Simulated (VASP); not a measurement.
# Eu (Im-3m) in VASP: further runs, part 2 of 2

VASP 6.6.1.

### 4 Single point, PBE, collinear spin, ferromagnetic start

This run uses another cell than the first one, of 42.13 Å³/atom.

INCAR

```
SYSTEM = Eu
PREC = Accurate
ENCUT = 520
EDIFF = 1E-7
ISMEAR = -1
SIGMA = 0.05
LREAL = .FALSE.
LASPH = .TRUE.
NELM = 150
ALGO = Normal
ISIF = 2
LWAVE = .FALSE.
LCHARG = .TRUE.
ISPIN = 2
MAGMOM = 7
LORBIT = 11
LMAXMIX = 6
GGA = PE
LELF = .TRUE.
LVHAR = .TRUE.
NBANDS = 18
```

KPOINTS

```
regular mesh
0
G
  14 14 14
  0 0 0
```

POSCAR

```
Eu
1.0
   -2.1920587954      2.1920587954      2.1920587954
    2.1920587954     -2.1920587954      2.1920587954
    2.1920587954      2.1920587954     -2.1920587954
Eu
1
Direct
    0.0000000000      0.0000000000      0.0000000000
```

Potentials or basis: VASP PAW PBE potentials, release 64 (Eu).

On the command line:

```console
$ cat potpaw_PBE.64/Eu/POTCAR > POTCAR
$ mpirun -np 1 vasp_std > vasp.out
```

OUTCAR:

```text
SYSTEM = Eu
   PREC = Accurate
   ENCUT = 520
   EDIFF = 1E-7
   ISMEAR = -1
   LREAL = .FALSE.
   LASPH = .TRUE.
   NELM = 150
   ISIF = 2
   ISPIN = 2
   LORBIT = 11
   GGA = PE

 ion  position               nearest neighbor table
   1  0.000  0.000  0.000-

  LATTYP: Found a body centered cubic cell.
 ALAT       =     4.3841175908

  Lattice vectors:

 A1 = (  -2.1920587954,   2.1920587954,   2.1920587954)
 A2 = (   2.1920587954,  -2.1920587954,   2.1920587954)
 A3 = (   2.1920587954,   2.1920587954,  -2.1920587954)

Analysis of symmetry for initial positions (statically):
=====================================================================
 Subroutine PRICEL returns:
 Original cell was already a primitive cell.

 Routine SETGRP: Setting up the symmetry group for a
 body centered cubic supercell.

 Subroutine GETGRP returns: Found 48 space group operations
 (whereof 48 operations were pure point group operations)
 out of a pool of 48 trial point group operations.

The static configuration has the point symmetry O_h .

Analysis of symmetry for dynamics (positions and initial velocities):
=====================================================================
 Subroutine PRICEL returns:
 Original cell was already a primitive cell.
[... 183 lines left out ...]
      6       1.5769      0.99997
[... 493 lines left out ...]
     17       7.5222      0.00000
     18       9.2439      0.00000

 [... further k-points ...]

 spin component 2

 k-point     1 :       0.0000    0.0000    0.0000
  band No.  band energies     occupation
      1     -36.4214      1.00000
      2     -15.7743      1.00000
      3     -15.7743      1.00000
      4     -15.7743      1.00000
      5      -1.5244      1.00000
      6       4.9051      0.00000
[... 493 lines left out ...]
     17       8.8604      0.00000
     18      10.5607      0.00000

 [... further k-points ...]
[... 5 lines left out ...]
  --------------------------------------------------------------------------------------
  -------------------------------------------------------------------------------------
  Total       -0.0731684     -0.0731684     -0.0731684      0.0000000     -0.0000000     -0.0000000
  in kB       -2.7823877     -2.7823877     -2.7823877      0.0000000     -0.0000000     -0.0000000
  external PRESSURE =      -2.7823877 kB  Pullay stress =       0.0000000 kB

 VOLUME and BASIS-vectors are now :
 -----------------------------------------------------------------------------
  energy-cutoff  :      520.00
  volume of cell :       42.13
      direct lattice vectors                 reciprocal lattice vectors
    -2.192058795  2.192058795  2.192058795     0.000000000  0.228096072  0.228096072
     2.192058795 -2.192058795  2.192058795     0.228096072  0.000000000  0.228096072
     2.192058795  2.192058795 -2.192058795     0.228096072  0.228096072  0.000000000

 POSITION                                       TOTAL-FORCE (eV/Angst)
 -----------------------------------------------------------------------------------
      0.00000      0.00000      0.00000        -0.000000     -0.000000     -0.000000
 -----------------------------------------------------------------------------------
    total drift:                                0.000000      0.000000      0.000000

  FREE ENERGIE OF THE ION-ELECTRON SYSTEM (eV)
  ---------------------------------------------------
  free  energy   TOTEN  =       -11.4436856629 eV

  energy  without entropy=      -11.4308091101  energy(sigma->0) =      -11.43724739

 total charge

# of ion       s       p       d       f       tot
--------------------------------------------------
    1        2.085   5.711   0.292   6.644  14.732

 magnetization (x)

# of ion       s       p       d       f       tot
--------------------------------------------------
    1       -0.004  -0.096   0.123   6.641   6.665
```

Wall time 2.1 min (1 thread of AMD EPYC 9R45 (Zen 5), shared host); peak memory 0.25 GiB.

Results:

```yaml
Free_energy: -11.4437 eV
Pressure: -0.3 GPa
Net_moment: 7.26 μB per cell
Site_moments: Eu +6.67 μB
Valence_electrons_inside_the_program's_atomic_spheres: Eu 14.73
```

Levels at points of the mesh, in eV from the Fermi level:
Spin up:
```
           k point  band 9  band 10  band 11  band 12  band 13  band 14  band 15  band 16
(0.00, 0.00, 0.00)   -0.37    -0.37    -0.37    -0.33     1.82     1.82     1.82     3.54
(0.50, 0.00, 0.00)   -0.39    -0.38    -0.37    -0.36     0.42     0.84     3.44     4.15
(0.50, 0.50, 0.50)   -0.49    -0.49    -0.33    -0.33    -0.33     5.03     5.03     5.03
```
Spin down:
| k point | band 1 | band 2 | band 3 | band 4 | band 5 | band 6 | band 7 | band 8 | band 9 | band 10 |
| --- | --- | --- | --- | --- | --- | --- | --- | --- | --- | --- |
| (0.00, 0.00, 0.00) | -38.53 | -17.88 | -17.88 | -17.88 | -3.63 | 2.80 | 2.80 | 2.80 | 3.96 | 3.96 |
| (0.50, 0.00, 0.00) | -38.48 | -18.44 | -18.06 | -17.88 | -0.96 | 1.29 | 1.56 | 3.89 | 4.22 | 4.28 |
| (0.50, 0.50, 0.50) | -38.45 | -18.27 | -18.27 | -18.27 | -0.34 | -0.34 | 3.94 | 3.94 | 3.94 | 4.14 |

Caveat: spin-orbit coupling is left out, which moves the levels of the heavy elements; semilocal functionals describe open f shells poorly, which spoils levels, moments and volumes. The state reached can hang on the start; a lower one may exist.

### 5 Single point, PBE, collinear spin, ferromagnetic start

This run uses another cell than the first one, of 42.13 Å³/atom.

INCAR

```
  PREC = Accurate
  ENCUT = 520
  EDIFF = 1E-6
  ISMEAR = -1
  SIGMA = 0.05
  LREAL = False
  LASPH = True
  NELM = 150
  ALGO = Normal
  ISIF = 2
  LWAVE = False
  LCHARG = False
  ISPIN = 2
  MAGMOM = 7
  LORBIT = 11
  LMAXMIX = 6
  GGA = PE
  NBANDS = 18
```

KPOINTS

```
Automatic mesh
0
Gamma
  14 14 14
```

POSCAR is that of step 4.

On the command line:

```console
$ cat potpaw_PBE.64/Eu/POTCAR > POTCAR
$ mpirun -np 1 vasp_std > vasp.out
```

Wall time 2.1 min (1 thread of AMD EPYC 9R45 (Zen 5), shared host); peak memory 0.24 GiB.

The run converged. Its results:

```
Free energy                                           : -11.4437 eV
Pressure                                              : -0.3 GPa
Net moment                                            : 7.26 μB per cell
Site moments                                          : Eu +6.67 μB
Valence electrons inside the program's atomic spheres : Eu 14.73
```

Levels at points of the mesh, in eV from the Fermi level:
Spin up:
```
           k point  band 8  band 9  band 10  band 11  band 12  band 13  band 14  band 15  band 16  band 17
(0.00, 0.00, 0.00)   -0.53   -0.37    -0.37    -0.37    -0.33     1.82     1.82     1.82     3.54     3.54
(0.50, 0.00, 0.00)   -0.50   -0.39    -0.38    -0.37    -0.36     0.42     0.84     3.44     4.15     5.83
(0.50, 0.50, 0.50)   -0.49   -0.49    -0.49    -0.33    -0.33    -0.33     5.03     5.03     5.03     5.28
```
Spin down:
| k point | band 3 | band 4 | band 5 | band 6 | band 7 | band 8 |
| --- | --- | --- | --- | --- | --- | --- |
| (0.00, 0.00, 0.00) | -17.88 | -17.88 | -3.63 | 2.80 | 2.80 | 2.80 |
| (0.50, 0.00, 0.00) | -18.06 | -17.88 | -0.96 | 1.29 | 1.56 | 3.89 |
| (0.50, 0.50, 0.50) | -18.27 | -18.27 | -0.34 | -0.34 | 3.94 | 3.94 |

Caveat: spin-orbit coupling is left out, which moves the levels of the heavy elements; semilocal functionals describe open f shells poorly, which spoils levels, moments and volumes.

### 6 Single point, PBE, collinear spin, ferromagnetic start (42.98 Å³/atom)

This run uses another cell than the first one, of 42.98 Å³/atom.

INCAR

```
SYSTEM = Eu
PREC = Accurate ; ENCUT = 520
EDIFF = 1E-7 ; ISMEAR = -1
SIGMA = 0.05 ; LREAL = .False.
LASPH = .True. ; NELM = 150
ALGO = Normal ; ISIF = 2
LWAVE = .False. ; LCHARG = .False.
ISPIN = 2 ; MAGMOM = 7
LORBIT = 11 ; LMAXMIX = 6
GGA = PE ; NBANDS = 18
```

KPOINTS

```
Automatic mesh
0
Gamma
  14 14 14
  0 0 0
```

POSCAR

```
Eu
1.0
   -2.2065761641      2.2065761641      2.2065761641
    2.2065761641     -2.2065761641      2.2065761641
    2.2065761641      2.2065761641     -2.2065761641
Eu
1
Direct
    0.0000000000      0.0000000000      0.0000000000
```

Potentials or basis: VASP PAW PBE potentials, release 64 (Eu).

On the command line:

```console
$ cat potpaw_PBE.64/Eu/POTCAR > POTCAR
$ mpirun -np 1 vasp_std > vasp.out
```

It took 2.3 min on 1 thread of AMD EPYC 9R45 (Zen 5), shared host; peak memory 0.25 GiB.

It converged, with:

```yaml
Free_energy: -11.4421 eV
Pressure: -0.5 GPa
Net_moment: 7.27 μB per cell
Site_moments: Eu +6.67 μB
Valence_electrons_inside_the_program's_atomic_spheres: Eu 14.73
```

Levels at points of the mesh, in eV from the Fermi level:
Spin up:
```csv
k point,band 10,band 11,band 12,band 13,band 14,band 15
"(0.00, 0.00, 0.00)",-0.38,-0.38,-0.34,1.80,1.80,1.80
"(0.50, 0.00, 0.00)",-0.38,-0.37,-0.36,0.43,0.78,3.38
"(0.50, 0.50, 0.50)",-0.49,-0.33,-0.33,-0.33,4.91,4.91
```
Spin down:
| k point | band 2 | band 3 | band 4 | band 5 | band 6 | band 7 | band 8 | band 9 |
| --- | --- | --- | --- | --- | --- | --- | --- | --- |
| (0.00, 0.00, 0.00) | -17.91 | -17.91 | -17.91 | -3.61 | 2.77 | 2.77 | 2.77 | 3.97 |
| (0.50, 0.00, 0.00) | -18.43 | -18.08 | -17.91 | -0.94 | 1.30 | 1.49 | 3.90 | 4.22 |
| (0.50, 0.50, 0.50) | -18.27 | -18.27 | -18.27 | -0.30 | -0.30 | 3.93 | 3.93 | 3.93 |

Caveat: spin-orbit coupling is left out, which moves the levels of the heavy elements; semilocal functionals describe open f shells poorly, which spoils levels, moments and volumes. The state reached can hang on the start; a lower one may exist.

### 7 Summary

| cell | gap on the mesh (eV) | pressure (GPa) | moment (μB) |
| --- | --- | --- | --- |
| a = 3.745 Å, angles 109.5°, 1 atom | none | 0.4 | 7.24 |
| a = 3.771 Å, angles 109.5°, 1 atom | none | 0.0 | 7.25 |
| a = 3.797 Å, angles 109.5°, 1 atom | none | -0.3 | 7.26 |
| a = 3.822 Å, angles 109.5°, 1 atom | none | -0.5 | 7.27 |

Alike in all rows: task single point; level PBE; potentials or basis VASP PAW PBE potentials, release 64 (Eu); spin collinear, ferromagnetic start; k mesh 14 × 14 × 14; cutoff (eV) 520; smearing fermi-dirac 0.05 eV.

Caveats: spin-orbit coupling is left out, which moves the levels of the heavy elements; semilocal functionals describe open f shells poorly, which spoils levels, moments and volumes.

Total energies depend on the potentials used, so only differences within one code and one set of settings carry meaning.
